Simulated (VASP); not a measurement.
A run of VASP 6.6.1:

The input INCAR:

```
PREC = Accurate
ENCUT = 520
EDIFF = 1E-6
ISMEAR = 0
SIGMA = 0.005
LREAL = F
LASPH = T
NELM = 200
ALGO = Normal
ISIF = 2
LWAVE = F
LCHARG = T
ISPIN = 2
MAGMOM = 3
LORBIT = 11
GGA = RP
LELF = T
LVHAR = T
NBANDS = 12
ISYM = 0
GGA_COMPAT = F
NELMDL = -8
```

File KPOINTS:

```
regular mesh
0
Gamma
  1 1 1
```

The input POSCAR:

```
N
1.0
   15.0000000000      0.0000000000      0.0000000000
    0.0000000000     15.5000000000      0.0000000000
    0.0000000000      0.0000000000     16.0000000000
N
1
Direct
    0.5000000000      0.5000000000      0.5000000000
```

Potentials or basis: VASP PAW PBE potentials, release 64 (N).

Launch:

```console
$ cat potpaw_PBE.64/N/POTCAR > POTCAR
$ mpirun -np 1 vasp_gam > vasp.out
```

Hardware: 1 thread of Intel(R) Xeon(R) Processor (Emerald Rapids) (shared host).

Task: Estimate the wall time of this run.

Result: Run time: 16 min on 1 thread of Intel(R) Xeon(R) Processor (Emerald Rapids), on a shared host, peak memory 3.3 GiB. Counts: scf iterations 26, k points 1.
